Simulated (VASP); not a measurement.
# Cr (Im-3m) in VASP: further runs

Runs on Cr. Level: PBE. Tasks: single point, relaxation of cell and atoms.

Everything below comes from runs of VASP 6.6.1. Logs are shortened: lines on timing, memory, paths and dates and some standing lists are left out, and cuts for length are marked.

## Step 1: The cell of the first run

Symmetry: Im-3m, No. 229, cubic system. Conventional cell: a = 2.849 Å, b = 2.849 Å, c = 2.849 Å, α = 90.00°, β = 90.00°, γ = 90.00°. Cr (site symmetry m-3m) has 14 Cr at 2.47 to 2.85 Å within 3.3 Å.

## Step 2: Single point, PBE

Input file INCAR:

```
SYSTEM = Cr
PREC = Accurate
ENCUT = 500
EDIFF = 1E-6
ISMEAR = -1
SIGMA = 0.15
LREAL = .FALSE.
LASPH = .TRUE.
NELM = 120
ALGO = Normal
ISIF = 2
LWAVE = .FALSE.
LCHARG = .FALSE.
GGA = PE
NBANDS = 12
GGA_COMPAT = .FALSE.
```

Input file KPOINTS:

```
regular mesh
0
G
  20 20 20
  0 0 0
```

Input file POSCAR:

```
Cr
1.0
   -1.4246640404      1.4246640404      1.4246640404
    1.4246640404     -1.4246640404      1.4246640404
    1.4246640404      1.4246640404     -1.4246640404
Cr
1
Direct
    0.0000000000      0.0000000000      0.0000000000
```

Potentials or basis: VASP PAW PBE potentials, release 64 (Cr_pv).

Command:

```sh
$ cat potpaw_PBE.64/Cr_pv/POTCAR > POTCAR
$ mpirun -np 1 vasp_std > vasp.out
```

OUTCAR:

```text
SYSTEM = Cr
   PREC = Accurate
   ENCUT = 500
   EDIFF = 1E-6
   ISMEAR = -1
   LREAL = .FALSE.
   LASPH = .TRUE.
   NELM = 120
   ISIF = 2
   GGA = PE

 ion  position               nearest neighbor table
   1  0.000  0.000  0.000-

  LATTYP: Found a body centered cubic cell.
 ALAT       =     2.8493280808

  Lattice vectors:

 A1 = (  -1.4246640404,   1.4246640404,   1.4246640404)
 A2 = (   1.4246640404,  -1.4246640404,   1.4246640404)
 A3 = (   1.4246640404,   1.4246640404,  -1.4246640404)

Analysis of symmetry for initial positions (statically):
=====================================================================
 Subroutine PRICEL returns:
 Original cell was already a primitive cell.

 Routine SETGRP: Setting up the symmetry group for a
 body centered cubic supercell.

 Subroutine GETGRP returns: Found 48 space group operations
 (whereof 48 operations were pure point group operations)
 out of a pool of 48 trial point group operations.

The static configuration has the point symmetry O_h .

Analysis of symmetry for dynamics (positions and initial velocities):
=====================================================================
 Subroutine PRICEL returns:
 Original cell was already a primitive cell.

 Routine SETGRP: Setting up the symmetry group for a
 body centered cubic supercell.

 Subroutine GETGRP returns: Found 48 space group operations
 (whereof 48 operations were pure point group operations)
 out of a pool of 48 trial point group operations.

The dynamic configuration has the point symmetry O_h .

 Subroutine INISYM returns: Found 48 space group operations
 (whereof 48 operations are pure point group operations),
 and found     1 'primitive' translations

----------------------------------------------------------------------------------------

                                     Primitive cell

  volume of cell :      11.5664

  direct lattice vectors                    reciprocal lattice vectors
    -1.424664040  1.424664040  1.424664040     0.000000000  0.350959936  0.350959936
     1.424664040 -1.424664040  1.424664040     0.350959936  0.000000000  0.350959936
     1.424664040  1.424664040 -1.424664040     0.350959936  0.350959936  0.000000000

  length of vectors
     2.467590502  2.467590502  2.467590502     0.496332301  0.496332301  0.496332301

  position of ions in fractional coordinates (direct lattice)
[... 82 lines left out ...]
   NFREE  =      0    steps in history (QN), initial steepest desc. (CG)
   ISIF   =      2    stress and relaxation
   ISYM   =      2    0-nonsym 1-usesym 2-fastsym
   POTIM  = 0.5000    time-step for ionic-motion
   TEBEG  =    0.0;   TEEND  =   0.0 temperature during run
   PSTRESS=    0.0 pullay stress
   NELECT =      12.0000    total number of electrons
   NUPDOWN=      -1.0000    fix difference up-down
   EMIN   =  10.00;   EMAX   =-10.00  energy-range for DOS
   EFERMI =   0.00;   METHOD = LEGACY
   ISMEAR =    -1;   SIGMA  =   0.15  broadening in eV -4-tet -1-fermi 0-gaus
   EFERMI_NEDOS =   21; number of points for ismear=-14 and -15
   IALGO  =     38    algorithm
   IMIX   =      4    mixing-type and parameters
     AMIX     =   0.40;   BMIX     =  1.00
     AMIX_MAG =   1.60;   BMIX_MAG =  1.00
  volume/ion in A,a.u.               =      11.57        78.05
  Fermi-wavevector in a.u.,A,eV,Ry     =   1.657306  3.131855 37.370636  2.746664
  Thomas-Fermi vector in A             =   2.745082
   LORBIT       =      0    0 simple, 1 ext, 2 COOP (PROOUT), +10 PAW based schemes
   GGA     = PE    functional components
   LHFCALC =     F    Hartree Fock is set to
   AEXX    =    0.0000 exact exchange contribution
   IVDW    =     0    specifies the selected vdW correction
   LEPSILON=     F    determine dielectric tensor
   LRPA    =     F    only Hartree local field effects (RPA)
 non-spin polarized calculation
  energy-cutoff  :      500.00
  volume of cell :       11.57
 maximum number of plane-waves:       321
 NGX is ok and might be reduce to    18
   NGX =  9   NGY =  9   NGZ =  9

 number of electron      11.9999993 magnetization

 Free energy of the ion-electron system (eV)
  ---------------------------------------------------
  ext. energy  EPLUGINS =         0.00000000
  ---------------------------------------------------
  free energy    TOTEN  =        -9.54345997 eV

  energy without entropy =       -9.48533459  energy(sigma->0) =       -9.51439728

 E-fermi :  10.9326     XC(G=0): -13.6647

 val. band max:       10.9324334754   @ k =  -0.2500   0.3500   0.1500
 cond. band min:      10.9333601554   @ k =  -0.1500   0.2000   0.1000
 fundamental gap:      0.0009266800
 Fermi energy:        10.9326489962

 k-point     1 :       0.0000    0.0000    0.0000
  band No.  band energies     occupation
      1     -31.7621      2.00000
      2     -31.7621      2.00000
      3     -31.7621      2.00000
      4       3.1017      2.00000
      5      10.0532      1.99433
      6      10.0532      1.99433
      7      10.0532      1.99433
      8      12.1042      0.00081
      9      12.1042      0.00081
     10      18.0782      0.00000
     11      33.2445      0.00000
     12      33.2445      0.00000
[... 331 lines left out ...]
 k-point    24 :       0.2500    0.1000    0.0000
  band No.  band energies     occupation
      1     -32.3777      2.00000
      2     -31.9606      2.00000
      3     -31.7966      2.00000
      4       6.2920      2.00000
      5       9.0061      1.99999
      6       9.5229      1.99983
      7      11.7287      0.00986
      8      12.3820      0.00013
      9      12.7164      0.00001
     10      18.0771      0.00000
     11      26.0211      0.00000
     12      29.1326      0.00000

 [... further k-points ...]

------------------------ aborting loop because EDIFF is reached ----------------------------------------

  FORCE on cell =-STRESS in cart. coord.  units (eV):
  Direction    XX          YY          ZZ          XY          YZ          ZX
  --------------------------------------------------------------------------------------
  -------------------------------------------------------------------------------------
  Total       -0.0445695     -0.0445695     -0.0445695      0.0000000     -0.0000000      0.0000000
  in kB       -6.1737838     -6.1737838     -6.1737838      0.0000000     -0.0000000      0.0000000
  external PRESSURE =      -6.1737838 kB  Pullay stress =       0.0000000 kB

 VOLUME and BASIS-vectors are now :
 -----------------------------------------------------------------------------
  energy-cutoff  :      500.00
  volume of cell :       11.57
      direct lattice vectors                 reciprocal lattice vectors
    -1.424664040  1.424664040  1.424664040     0.000000000  0.350959936  0.350959936
     1.424664040 -1.424664040  1.424664040     0.350959936  0.000000000  0.350959936
     1.424664040  1.424664040 -1.424664040     0.350959936  0.350959936  0.000000000

 POSITION                                       TOTAL-FORCE (eV/Angst)
 -----------------------------------------------------------------------------------
      0.00000      0.00000      0.00000         0.000000      0.000000      0.000000
 -----------------------------------------------------------------------------------
    total drift:                               -0.000000      0.000000      0.000000

  FREE ENERGIE OF THE ION-ELECTRON SYSTEM (eV)
  ---------------------------------------------------
  free  energy   TOTEN  =        -9.5434599673 eV

  energy  without entropy=       -9.4853345884  energy(sigma->0) =       -9.51439728
```

stdout:

```text
POSCAR found type information on POSCAR Cr
 POSCAR found :  1 types and       1 ions
 scaLAPACK will be used
 LDA part: xc-table for (Slater+PW92), standard interpolation
 POSCAR, INCAR and KPOINTS ok, starting setup
 FFT: planning ... GRIDC
 FFT: planning ... GRID_SOFT
 FFT: planning ... GRID
 WAVECAR not read
 entering main loop
```

Run time: 10 s. Hardware: 1 thread of Intel Xeon 6975P-C (Granite Rapids), shared host; peak memory 0.14 GiB.

Results:

| Quantity | Value |
| --- | --- |
| Free energy | -9.5435 eV |
| Pressure | -0.6 GPa |
| Band gap on the k mesh | zero (bands 6 and 7 overlap by 3.35 eV) |

Levels at points of the mesh, in eV from the Fermi level:
| k point | band 2 | band 3 | band 4 | band 5 | band 6 | band 7 | band 8 | band 9 | band 10 | band 11 |
| --- | --- | --- | --- | --- | --- | --- | --- | --- | --- | --- |
| (0.00, 0.00, 0.00) | -42.69 | -42.69 | -7.83 | -0.88 | -0.88 | -0.88 | 1.17 | 1.17 | 7.15 | 22.31 |
| (0.50, 0.00, 0.00) | -42.98 | -42.70 | -4.40 | -2.42 | 1.13 | 1.17 | 1.51 | 2.86 | 7.14 | 9.93 |
| (0.50, 0.50, 0.50) | -43.32 | -43.32 | -4.28 | -4.28 | 2.47 | 2.47 | 2.47 | 7.14 | 10.62 | 10.62 |

Caveat: the run has no spin polarisation.

## Step 3: Relaxation of cell and atoms, PBE

Input file INCAR:

```
SYSTEM = Cr
PREC = Accurate
ENCUT = 500
EDIFF = 1E-7
ISMEAR = -1
SIGMA = 0.15
LREAL = .FALSE.
LASPH = .TRUE.
NELM = 120
ALGO = Normal
ISIF = 3
LWAVE = .FALSE.
LCHARG = .FALSE.
GGA = PE
IBRION = 2
NSW = 80
EDIFFG = -0.001
GGA_COMPAT = .FALSE.
NELMIN = 4
```

Input file KPOINTS:

```
Automatic mesh
0
G
  20 20 20
  0 0 0
```

Input file POSCAR:

```
Cr
1.0
   -1.4239150038      1.4239150038      1.4239150038
    1.4239150038     -1.4239150038      1.4239150038
    1.4239150038      1.4239150038     -1.4239150038
Cr
1
Direct
    0.0000000000      0.0000000000      0.0000000000
```

Potentials or basis: VASP PAW PBE potentials, release 64 (Cr_pv).

Command:

```sh
$ cat potpaw_PBE.64/Cr_pv/POTCAR > POTCAR
$ mpirun -np 1 vasp_std > vasp.out
```

It took 19 s on 1 thread of Intel Xeon 6975P-C (Granite Rapids), shared host; peak memory 0.14 GiB.

It converged, with:

- Free energy: -9.5435 eV
- Relaxed volume: 11.54 Å³/atom
- Relaxed cell: a = 2.466 Å, b = 2.466 Å, c = 2.466 Å, α = 109.47°, β = 109.47°, γ = 109.47°
- Space group after relaxing (to 0.1 Å): Im-3m (No. 229)
- Energy gained by relaxing: 0.0 meV/atom
- Ionic steps: 3
- Pressure after relaxing: 0.0 GPa
- Band gap on the k mesh: zero (bands 6 and 7 overlap by 3.36 eV)

Final structure:
```
Cr
1.0
    -1.42347    1.42347    1.42347
     1.42347   -1.42347    1.42347
     1.42347    1.42347   -1.42347
Cr
1
Direct
  0.00000 0.00000 0.00000
```

Levels at points of the mesh, in eV from the Fermi level:
```
           k point  band 2  band 3  band 4  band 5  band 6  band 7  band 8  band 9  band 10
(0.00, 0.00, 0.00)  -42.69  -42.69   -7.84   -0.88   -0.88   -0.88    1.17    1.17     7.15
(0.50, 0.00, 0.00)  -42.98  -42.70   -4.41   -2.43    1.14    1.17    1.52    2.87     7.14
(0.50, 0.50, 0.50)  -43.32  -43.32   -4.29   -4.29    2.48    2.48    2.48    7.14    10.64
```

Caveat: the run has no spin polarisation.
